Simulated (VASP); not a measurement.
# Cd (P6_3/mmc) in VASP: further runs

Runs on Cd. Level: PBE. Tasks: single point.

Program: VASP 6.6.1. These are calculated values, not measurements. Logs are shortened: lines on timing, memory, paths and dates and some standing lists are left out, and cuts for length are marked.

### Step 1. The cell of the first run

It takes space group P6_3/mmc (No. 194, hexagonal). The conventional cell has a = 2.886 Å, b = 2.886 Å, c = 5.986 Å, α = 90.00°, β = 90.00°, γ = 120.00°. Cd (site symmetry -6m2) has 12 Cd at 2.89 to 3.43 Å within 3.8 Å.

### Step 2. Single point, PBE

The input, INCAR:

```
PREC = Accurate ; ENCUT = 500
EDIFF = 1E-6 ; ISMEAR = 0
SIGMA = 0.1 ; LREAL = F
LASPH = T ; NELM = 120
ALGO = Normal ; ISIF = 2
LWAVE = F ; LCHARG = T
GGA = PE ; LELF = T
LVHAR = T ; NBANDS = 19
GGA_COMPAT = F
```

The input, KPOINTS:

```
regular mesh
0
Gamma
  12 12 6
```

The input, POSCAR:

```
Cd
1.0
    2.8857186682      0.0000000000      0.0000000000
   -1.4428593341      2.4991055832      0.0000000000
    0.0000000000      0.0000000000      5.9861804054
Cd
2
Direct
    0.3333333333      0.6666666667      0.2500000000
    0.6666666667      0.3333333333      0.7500000000
```

Potentials or basis: VASP PAW PBE potentials, release 64 (Cd).

Command:

```console
cat potpaw_PBE.64/Cd/POTCAR > POTCAR
mpirun -np 1 vasp_std > vasp.out
```

OUTCAR:

```text
PREC = Accurate
   ENCUT = 500
   EDIFF = 1E-6
   ISMEAR = 0
   LREAL = F
   LASPH = T
   NELM = 120
   ISIF = 2
   GGA = PE

 ion  position               nearest neighbor table
   1  0.333  0.667  0.250-   2 3.43   2 3.43   2 3.43   2 3.43   2 3.43   2 3.43
   2  0.667  0.333  0.750-   1 3.43   1 3.43   1 3.43   1 3.43   1 3.43   1 3.43

  LATTYP: Found a hexagonal cell.
 ALAT       =     2.8857186682
 C/A-ratio  =     2.0744158020

  Lattice vectors:

 A1 = (   2.8857186682,   0.0000000000,   0.0000000000)
 A2 = (  -1.4428593341,   2.4991055832,   0.0000000000)
 A3 = (   0.0000000000,   0.0000000000,   5.9861804054)

Analysis of symmetry for initial positions (statically):
=====================================================================
 Subroutine PRICEL returns:
 Original cell was already a primitive cell.

 Routine SETGRP: Setting up the symmetry group for a
 hexagonal supercell.

 Subroutine GETGRP returns: Found 24 space group operations
 (whereof 12 operations were pure point group operations)
 out of a pool of 24 trial point group operations.

The static configuration has the point symmetry D_3d.
 The point group associated with its full space group is D_6h.

Analysis of symmetry for dynamics (positions and initial velocities):
=====================================================================
 Subroutine PRICEL returns:
 Original cell was already a primitive cell.

 Routine SETGRP: Setting up the symmetry group for a
 hexagonal supercell.

 Subroutine GETGRP returns: Found 24 space group operations
 (whereof 12 operations were pure point group operations)
 out of a pool of 24 trial point group operations.

The dynamic configuration has the point symmetry D_3d.
 The point group associated with its full space group is D_6h.

 Subroutine INISYM returns: Found 24 space group operations
 (whereof 12 operations are pure point group operations),
 and found     1 'primitive' translations

----------------------------------------------------------------------------------------

                                     Primitive cell

  volume of cell :      43.1706
[... 80 lines left out ...]
   PREC   = accura    normal or accurate (medium, high low for compatibility)
   ISTART =      0    job   : 0-new  1-cont  2-samecut
   ICHARG =      2    charge: 1-file 2-atom 10-const
   ISPIN  =      1    spin polarized calculation?
   LNONCOLLINEAR =      F non collinear calculations
   LSORBIT =      F    spin-orbit coupling
   LASPH  =      T    aspherical Exc in radial PAW
   ENCUT  =  500.0 eV  36.75 Ry    6.06 a.u.   5.26  5.26 10.91*2*pi/ulx,y,z
   NELM   =    120;   NELMIN=  2; NELMDL= -5     # of ELM steps
   EDIFF  = 0.1E-05   stopping-criterion for ELM
   LREAL  =      F    real-space projection
   EDIFFG = 0.1E-04   stopping-criterion for IOM
   NSW    =      0    number of steps for IOM
   IBRION =     -1    ionic relax: 0-MD 1-quasi-New 2-CG
   NFREE  =      0    steps in history (QN), initial steepest desc. (CG)
   ISIF   =      2    stress and relaxation
   ISYM   =      2    0-nonsym 1-usesym 2-fastsym
   POTIM  = 0.5000    time-step for ionic-motion
   TEBEG  =    0.0;   TEEND  =   0.0 temperature during run
   PSTRESS=    0.0 pullay stress
   NELECT =      24.0000    total number of electrons
   NUPDOWN=      -1.0000    fix difference up-down
   EMIN   =  10.00;   EMAX   =-10.00  energy-range for DOS
   EFERMI =   0.00;   METHOD = LEGACY
   ISMEAR =     0;   SIGMA  =   0.10  broadening in eV -4-tet -1-fermi 0-gaus
   EFERMI_NEDOS =   21; number of points for ismear=-14 and -15
   IALGO  =     38    algorithm
   IMIX   =      4    mixing-type and parameters
     AMIX     =   0.40;   BMIX     =  1.00
     AMIX_MAG =   1.60;   BMIX_MAG =  1.00
  volume/ion in A,a.u.               =      21.59       145.66
  Fermi-wavevector in a.u.,A,eV,Ry     =   1.346116  2.543790 24.654137  1.812028
  Thomas-Fermi vector in A             =   2.473974
   LORBIT       =      0    0 simple, 1 ext, 2 COOP (PROOUT), +10 PAW based schemes
   GGA     = PE    functional components
   LHFCALC =     F    Hartree Fock is set to
   AEXX    =    0.0000 exact exchange contribution
   IVDW    =     0    specifies the selected vdW correction
   LEPSILON=     F    determine dielectric tensor
   LRPA    =     F    only Hartree local field effects (RPA)
 non-spin polarized calculation
 Gauss-broadening in eV      SIGMA  =   0.10
  energy-cutoff  :      500.00
  volume of cell :       43.17
 maximum number of plane-waves:      1112
 NGX is ok and might be reduce to    24

 number of electron      24.0000000 magnetization

 Free energy of the ion-electron system (eV)
  ---------------------------------------------------
  ext. energy  EPLUGINS =         0.00000000
  ---------------------------------------------------
  free energy    TOTEN  =        -1.42174902 eV

  energy without entropy =       -1.41854153  energy(sigma->0) =       -1.42014527

 E-fermi :   2.7618     XC(G=0): -10.9999

 val. band max:        2.7427626978   @ k =   0.2500   0.0833   0.0000
 cond. band min:       2.9731350869   @ k =   0.2500   0.0000   0.1667
 fundamental gap:      0.2303723892
 Fermi energy:         2.7617581141

 k-point     1 :       0.0000    0.0000    0.0000
  band No.  band energies     occupation
      1      -7.1223      2.00000
      2      -6.9730      2.00000
      3      -6.3858      2.00000
      4      -6.3858      2.00000
      5      -6.3556      2.00000
      6      -6.3556      2.00000
[... 505 lines left out ...]
      6      -5.8722      2.00000
[... 11 lines left out ...]
     18      14.5047      0.00000
     19      16.8841      0.00000

 [... further k-points ...]

------------------------ aborting loop because EDIFF is reached ----------------------------------------

  FORCE on cell =-STRESS in cart. coord.  units (eV):
  Direction    XX          YY          ZZ          XY          YZ          ZX
  --------------------------------------------------------------------------------------
  -------------------------------------------------------------------------------------
  Total        2.1827445      2.1827444      0.1422526      0.0000000      0.0000000      0.0000000
  in kB       81.0074756     81.0074696      5.2793733      0.0000000      0.0000000      0.0000000
  external PRESSURE =      55.7647728 kB  Pullay stress =       0.0000000 kB

 VOLUME and BASIS-vectors are now :
 -----------------------------------------------------------------------------
  energy-cutoff  :      500.00
  volume of cell :       43.17
      direct lattice vectors                 reciprocal lattice vectors
     2.885718668  0.000000000  0.000000000     0.346534127  0.200071579  0.000000000
    -1.442859334  2.499105583  0.000000000     0.000000000  0.400143158  0.000000000
     0.000000000  0.000000000  5.986180405     0.000000000  0.000000000  0.167051431

 POSITION                                       TOTAL-FORCE (eV/Angst)
 -----------------------------------------------------------------------------------
     -0.00000      1.66607      1.49655        -0.000000     -0.000000      0.000000
      1.44286      0.83304      4.48964         0.000000      0.000000      0.000000
 -----------------------------------------------------------------------------------
    total drift:                               -0.000000      0.000000     -0.000000

  FREE ENERGIE OF THE ION-ELECTRON SYSTEM (eV)
  ---------------------------------------------------
  free  energy   TOTEN  =        -1.4217490227 eV

  energy  without entropy=       -1.4185415264  energy(sigma->0) =       -1.42014527
```

stdout:

```text
POSCAR found type information on POSCAR Cd
 POSCAR found :  1 types and       2 ions
 scaLAPACK will be used
 LDA part: xc-table for (Slater+PW92), standard interpolation
 POSCAR, INCAR and KPOINTS ok, starting setup
 FFT: planning ... GRIDC
 FFT: planning ... GRID_SOFT
 FFT: planning ... GRID
 WAVECAR not read
 entering main loop
```

Run time: 23 s. Hardware: 1 thread of Intel Xeon (Emerald Rapids), shared host; peak memory 0.2 GiB.

What came out:

```
Free energy            : -1.4217 eV
Pressure               : 5.6 GPa
Band gap on the k mesh : zero (bands 12 and 13 overlap by 4.82 eV)
```

Stress tensor (GPa, compression positive):
```
8.10 0.00 0.00
0.00 8.10 0.00
0.00 0.00 0.53
```

Levels at points of the mesh, in eV from the Fermi level:
```tsv
k point	band 9	band 10	band 11	band 12	band 13	band 14	band 15	band 16
(0.00, 0.00, 0.00)	-8.44	-8.29	-8.29	-3.78	-3.10	8.42	12.89	15.56
(0.50, 0.00, 0.00)	-7.90	-7.89	-1.85	-1.20	1.84	3.14	3.32	5.36
(0.00, 0.00, 0.50)	-8.36	-8.36	-7.27	-7.27	2.52	2.52	15.85	15.85
(0.50, 0.00, 0.50)	-7.90	-7.90	-1.20	-1.20	0.68	0.68	7.45	7.45
```

Caveat: the stress differs along the axes, from 1 to 8 GPa.

### Step 3. Single point, PBE

The input, INCAR:

```
  PREC = Accurate
  ENCUT = 500
  EDIFF = 1E-6
  ISMEAR = 0
  SIGMA = 0.1
  LREAL = False
  LASPH = True
  NELM = 120
  ALGO = Normal
  ISIF = 2
  LWAVE = False
  LCHARG = False
  GGA = PE
  NBANDS = 19
  GGA_COMPAT = False
```

The input, KPOINTS:

```
Automatic mesh
0
Gamma
  12 12 6
```

The input, POSCAR:

```
Cd
1.0
    3.0481707537      0.0000000000      0.0000000000
   -1.5240853768      2.6397932110      0.0000000000
    0.0000000000      0.0000000000      5.3651169757
Cd
2
Direct
    0.3333333333      0.6666666667      0.2500000000
    0.6666666667      0.3333333333      0.7500000000
```

Potentials or basis: VASP PAW PBE potentials, release 64 (Cd).

Command:

```console
cat potpaw_PBE.64/Cd/POTCAR > POTCAR
mpirun -np 1 vasp_std > vasp.out
```

Run time: 25 s. Hardware: 1 thread of Intel Xeon (Emerald Rapids), shared host; peak memory 0.18 GiB.

Results (log left out):

```yaml
Free_energy: -1.4405 eV
Pressure: 2.8 GPa
Band_gap_on_the_k_mesh: zero (bands 12 and 13 overlap by 3.68 eV)
```

Stress tensor (GPa, compression positive):
```
3.03 0.00 0.00
0.00 3.03 0.00
0.00 0.00 2.45
```

Levels at points of the mesh, in eV from the Fermi level:
```
           k point  band 8  band 9  band 10  band 11  band 12  band 13  band 14  band 15  band 16  band 17
(0.00, 0.00, 0.00)   -8.93   -8.93    -8.58    -8.58    -2.89    -2.38    12.33    13.62    13.62    13.72
(0.50, 0.00, 0.00)   -8.56   -8.42    -8.38    -2.66    -2.29     2.26     2.95     3.37     5.28     7.48
(0.00, 0.00, 0.50)   -8.72   -8.72    -8.72    -7.39    -7.39     4.76     4.76    14.06    14.06    14.68
(0.50, 0.00, 0.50)   -8.57   -8.39    -8.39    -1.74    -1.74    -0.24    -0.24     8.77     8.77     9.33
```

The gap in the log of VASP goes by the Fermi energy; the results here count the filled bands.